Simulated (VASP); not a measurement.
Crystal: La3LuO2.

```
CELL_PARAMETERS angstrom
5.12321 0.00000 0.00000
0.00000 5.12321 0.00000
0.00000 0.00000 5.58158
ATOMIC_POSITIONS crystal
La 0.50000 0.50000 0.50000
La 0.00000 0.50000 0.00000
La 0.50000 0.00000 0.00000
Lu 0.00000 0.00000 0.00000
O 0.00000 0.00000 0.32749
O 0.00000 0.00000 0.67251
```

The cell was generated, and may not be a known phase.

| Item | Value |
| --- | --- |
| Program | VASP 6.6.1 |
| Task | relaxation of cell and atoms |
| Functional | PBE |
| Potentials or basis | VASP PAW PBE potentials, release 64 (La, Lu, O) |
| Cutoff | 800 eV |
| k mesh | 4 × 4 × 4 |
| Occupations | gaussian, width 0.1 eV |
| Spin | no spin polarisation |

At the start: pressure 18.8 GPa; volume 24.42 Å³/atom.

Q: How do energy, volume and symmetry change on relaxing?

A: Over 15 steps the energy falls by 492.2 meV/atom and the volume is 36.37 Å³/atom (+49.0 %); space group P4/mmm (No. 123, to 0.1 Å) before and after.

The path:
```
step  energy change (eV)  largest force (eV/Å)  pressure (GPa)  volume (Å³)
   1              0.0000                2.8060           18.81       146.50
   2             -1.3830                3.8690           -2.26       215.86
   3             -1.9615                3.2720            3.00       183.80
   4             -2.8903                1.0216           -0.28       212.97
   5             -2.9157                0.5291           -0.56       219.02
   6             -2.9258                0.2247            0.46       214.07
   7             -2.9290                0.0326            0.11       215.67
   8             -2.9380                0.0726            0.15       215.01
   9             -2.9451                0.1239            0.20       213.98
  10             -2.9461                0.1464            0.25       213.46
  11             -2.9508                0.0436            0.14       215.38
  12             -2.9525                0.0528            0.04       217.28
  13             -2.9525                0.0656            0.03       217.54
  14             -2.9524                0.1448           -0.24       219.02
  15             -2.9531                0.0351           -0.10       218.24
```

Final structure:
```xyz
6
Lattice="5.8156 0.0000 0.0000 0.0000 5.8156 0.0000 0.0000 0.0000 6.4527" Properties=species:S:1:pos:R:3 pbc="T T T"
La    2.9078    2.9078    3.2263
La    0.0000    2.9078    0.0000
La    2.9078    0.0000    0.0000
Lu    0.0000    0.0000    0.0000
O     0.0000    0.0000    1.9983
O     0.0000    0.0000    4.4544
```

Caveat: the volume moved by over 15 % at a fixed basis, so the end points are rough.

Cost: the PBE cell relaxation behind this (6 atoms in its input) took 31 min of wall time on 8 MPI ranks of Intel Xeon Platinum 8488C (Sapphire Rapids). Launch command: `mpirun -np 8 vasp_std > vasp.out`. The host was shared with other jobs, which can slow a run.
